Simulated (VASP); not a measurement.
# Ni (Fm-3m) in VASP: further runs

The runs below take Ni through single point, with LDA.

Everything below comes from runs of VASP 6.6.1. Logs are shortened: lines on timing, memory, paths and dates and some standing lists are left out, and cuts for length are marked.

## Step 1: The cell of the first run

The structure is cubic, space group Fm-3m (No. 225). Conventional cell: a = 3.546 Å, b = 3.546 Å, c = 3.546 Å, α = 90.00°, β = 90.00°, γ = 90.00°. Within 3.3 Å of Ni (site symmetry m-3m) lie 12 Ni at 2.51 Å.

## Step 2: Single point, LDA, collinear spin, ferromagnetic start

The input, INCAR:

```
PREC = Accurate
ENCUT = 600
EDIFF = 1E-6
ISMEAR = -1
SIGMA = 0.05
LREAL = False
LASPH = True
NELM = 200
ALGO = Normal
ISIF = 2
LWAVE = False
LCHARG = True
ISPIN = 2
MAGMOM = 2
LORBIT = 11
LMAXMIX = 4
LELF = True
LVHAR = True
NBANDS = 15
GGA_COMPAT = False
```

The input, KPOINTS:

```
regular mesh
0
Gamma
  13 13 13
```

The input, POSCAR:

```
Ni
1.0
    0.0000000000      1.7728000000      1.7728000000
    1.7728000000      0.0000000000      1.7728000000
    1.7728000000      1.7728000000      0.0000000000
Ni
1
Direct
    0.0000000000      0.0000000000      0.0000000000
```

Potentials or basis: VASP PAW LDA potentials, release 64 (Ni).

Run with:

```console
$ cat potpaw_LDA.64/Ni/POTCAR > POTCAR
$ mpirun -np 1 vasp_std > vasp.out
```

OUTCAR:

```text
PREC = Accurate
   ENCUT = 600
   EDIFF = 1E-6
   ISMEAR = -1
   LREAL = False
   LASPH = True
   NELM = 200
   ISIF = 2
   ISPIN = 2
   LORBIT = 11

 ion  position               nearest neighbor table
   1  0.000  0.000  0.000-

  LATTYP: Found a face centered cubic cell.
 ALAT       =     3.5456000000

  Lattice vectors:

 A1 = (   0.0000000000,   1.7728000000,   1.7728000000)
 A2 = (   1.7728000000,   0.0000000000,   1.7728000000)
 A3 = (   1.7728000000,   1.7728000000,   0.0000000000)

Analysis of symmetry for initial positions (statically):
=====================================================================
 Subroutine PRICEL returns:
 Original cell was already a primitive cell.

 Routine SETGRP: Setting up the symmetry group for a
 face centered cubic supercell.

 Subroutine GETGRP returns: Found 48 space group operations
 (whereof 48 operations were pure point group operations)
 out of a pool of 48 trial point group operations.

The static configuration has the point symmetry O_h .

Analysis of symmetry for dynamics (positions and initial velocities):
=====================================================================
 Subroutine PRICEL returns:
 Original cell was already a primitive cell.

 Routine SETGRP: Setting up the symmetry group for a
 face centered cubic supercell.

 Subroutine GETGRP returns: Found 48 space group operations
 (whereof 48 operations were pure point group operations)
 out of a pool of 48 trial point group operations.

The dynamic configuration has the point symmetry O_h .

Analysis of structural, dynamic, and magnetic symmetry:
=====================================================================
 Subroutine PRICEL returns:
 Original cell was already a primitive cell.

 Routine SETGRP: Setting up the symmetry group for a
 face centered cubic supercell.

 Subroutine GETGRP returns: Found 48 space group operations
 (whereof 48 operations were pure point group operations)
 out of a pool of 48 trial point group operations.

The overall configuration has the point symmetry O_h .

 Subroutine INISYM returns: Found 48 space group operations
 (whereof 48 operations are pure point group operations),
 and found     1 'primitive' translations

----------------------------------------------------------------------------------------

                                     Primitive cell

  volume of cell :      11.1432

  direct lattice vectors                    reciprocal lattice vectors
     0.000000000  1.772800000  1.772800000    -0.282039711  0.282039711  0.282039711
     1.772800000  0.000000000  1.772800000     0.282039711 -0.282039711  0.282039711
     1.772800000  1.772800000  0.000000000     0.282039711  0.282039711 -0.282039711

  length of vectors
     2.507117803  2.507117803  2.507117803     0.488507110  0.488507110  0.488507110

  position of ions in fractional coordinates (direct lattice)
     0.000000000  0.000000000  0.000000000
[... 120 lines left out ...]

  energy without entropy =       -6.49452590  energy(sigma->0) =       -6.50181607

 E-fermi :   8.6867     XC(G=0): -13.4707

 val. band max:        8.6796008956   @ k =  -0.3846   0.3077   0.0000
 cond. band min:       8.6870722604   @ k =  -0.4615   0.3846   0.1538
 fundamental gap:      0.0074713648
 Fermi energy:         8.6866667495

 spin component 1

 k-point     1 :       0.0000    0.0000    0.0000
  band No.  band energies     occupation
      1      -0.1317      1.00000
      2       6.3959      1.00000
      3       6.3959      1.00000
      4       6.3959      1.00000
      5       7.5084      1.00000
      6       7.5084      1.00000
      7      32.2715      0.00000
      8      35.8306      0.00000
      9      35.8306      0.00000
     10      35.8306      0.00000
     11      38.7216      0.00000
     12      38.7216      0.00000
     13      38.7216      0.00000
     14      41.9672      0.00000
[... 403 lines left out ...]
      4       6.7784      1.00000
      5       8.1934      0.99995
      6       9.5557      0.00000
      7      16.4365      0.00000
      8      27.2615      0.00000
      9      28.7588      0.00000
     10      30.9518      0.00000
     11      40.8541      0.00000
     12      40.9903      0.00000
     13      43.8428      0.00000
     14      47.1011      0.00000
     15      54.6507      0.00000

 [... further k-points ...]

 spin component 2

 k-point     1 :       0.0000    0.0000    0.0000
  band No.  band energies     occupation
      1      -0.0894      1.00000
      2       7.0216      1.00000
      3       7.0216      1.00000
      4       7.0216      1.00000
      5       8.0856      0.99999
      6       8.0856      0.99999
      7      32.2531      0.00000
      8      35.8839      0.00000
      9      35.8839      0.00000
     10      35.8839      0.00000
     11      38.8859      0.00000
     12      38.8859      0.00000
     13      38.8859      0.00000
     14      41.9404      0.00000
[... 403 lines left out ...]
      4       7.3594      1.00000
      5       8.8535      0.03433
      6       9.9876      0.00000
      7      16.7003      0.00000
      8      27.3709      0.00000
      9      28.8811      0.00000
     10      31.0555      0.00000
     11      40.9168      0.00000
     12      41.0884      0.00000
     13      43.9442      0.00000
     14      47.3065      0.00000
     15      55.9145      0.00000

 [... further k-points ...]

------------------------ aborting loop because EDIFF is reached ----------------------------------------

  FORCE on cell =-STRESS in cart. coord.  units (eV):
  Direction    XX          YY          ZZ          XY          YZ          ZX
  --------------------------------------------------------------------------------------
  -------------------------------------------------------------------------------------
  Total       -1.4253356     -1.4253356     -1.4253356      0.0000000      0.0000000     -0.0000000
  in kB     -204.9361141   -204.9361141   -204.9361141      0.0000000      0.0000000     -0.0000000
  external PRESSURE =    -204.9361141 kB  Pullay stress =       0.0000000 kB

 VOLUME and BASIS-vectors are now :
 -----------------------------------------------------------------------------
  energy-cutoff  :      600.00
  volume of cell :       11.14
      direct lattice vectors                 reciprocal lattice vectors
     0.000000000  1.772800000  1.772800000    -0.282039711  0.282039711  0.282039711
     1.772800000  0.000000000  1.772800000     0.282039711 -0.282039711  0.282039711
     1.772800000  1.772800000  0.000000000     0.282039711  0.282039711 -0.282039711

 POSITION                                       TOTAL-FORCE (eV/Angst)
 -----------------------------------------------------------------------------------
      0.00000      0.00000      0.00000         0.000000      0.000000      0.000000
 -----------------------------------------------------------------------------------
    total drift:                                0.000000     -0.000000      0.000000

  FREE ENERGIE OF THE ION-ELECTRON SYSTEM (eV)
  ---------------------------------------------------
  free  energy   TOTEN  =        -6.5091062317 eV

  energy  without entropy=       -6.4945259032  energy(sigma->0) =       -6.50181607

 total charge

# of ion       s       p       d       tot
------------------------------------------
    1        0.489   0.475   8.315   9.279

 magnetization (x)

# of ion       s       p       d       tot
------------------------------------------
    1       -0.004  -0.017   0.645   0.623
```

OSZICAR:

```text
N       E                     dE             d eps       ncg     rms          rms(c)
DAV:   1     0.358280697963E+02    0.35828E+02   -0.50060E+03  5293   0.103E+03
DAV:   2    -0.571729214946E+01   -0.41545E+02   -0.38387E+02  5691   0.176E+02
DAV:   3    -0.745621532031E+01   -0.17389E+01   -0.17256E+01  6139   0.345E+01
DAV:   4    -0.746761342123E+01   -0.11398E-01   -0.11395E-01  6105   0.267E+00
DAV:   5    -0.746776594387E+01   -0.15252E-03   -0.15252E-03  6251   0.282E-01    0.111E+01
DAV:   6    -0.697260633528E+01    0.49516E+00   -0.14910E+01  7294   0.447E+01    0.679E+00
DAV:   7    -0.652611619444E+01    0.44649E+00   -0.31455E+00  6818   0.178E+01    0.164E+00
DAV:   8    -0.651372292605E+01    0.12393E-01   -0.22991E-02  5791   0.941E-01    0.879E-01
DAV:   9    -0.651033874361E+01    0.33842E-02   -0.18037E-03  8173   0.236E-01    0.333E-01
DAV:  10    -0.650910696300E+01    0.12318E-02   -0.16718E-03  8106   0.222E-01    0.406E-02
DAV:  11    -0.650910630681E+01    0.65619E-06   -0.15238E-05  6556   0.316E-02    0.264E-02
DAV:  12    -0.650910623171E+01    0.75100E-07   -0.29715E-06  5116   0.112E-02
   1 F= -.65091062E+01 E0= -.65018161E+01  d E =-.145803E-01  mag=     0.6174
```

stdout:

```text
POSCAR found type information on POSCAR Ni
 POSCAR found :  1 types and       1 ions
 scaLAPACK will be used
 LDA part: xc-table for (Slater(with rela. corr.)+CA(PZ))
 , standard interpolation
 POSCAR, INCAR and KPOINTS ok, starting setup
 FFT: planning ... GRIDC
 FFT: planning ... GRID_SOFT
 FFT: planning ... GRID
 WAVECAR not read
 entering main loop
```

It took 25 s on 1 thread of Intel Xeon (Emerald Rapids), shared host; peak memory 0.14 GiB.

Results:

```yaml
Free_energy: -6.5091 eV
Pressure: -20.5 GPa
Net_moment: 0.62 μB per cell
Site_moments: Ni +0.62 μB
Valence_electrons_inside_the_program's_atomic_spheres: Ni 9.28
```

Levels at points of the mesh, in eV from the Fermi level:
Spin up:
```csv
k point,band 2,band 3,band 4,band 5,band 6,band 7,band 8,band 9
"(0.00, 0.00, 0.00)",-2.29,-2.29,-2.29,-1.18,-1.18,23.58,27.14,27.14
```
Spin down:
| k point | band 3 | band 4 | band 5 | band 6 | band 7 | band 8 |
| --- | --- | --- | --- | --- | --- | --- |
| (0.00, 0.00, 0.00) | -1.67 | -1.67 | -0.60 | -0.60 | 23.57 | 27.20 |

Caveat: the cell stands under tension.

[end of part 1 of 2]
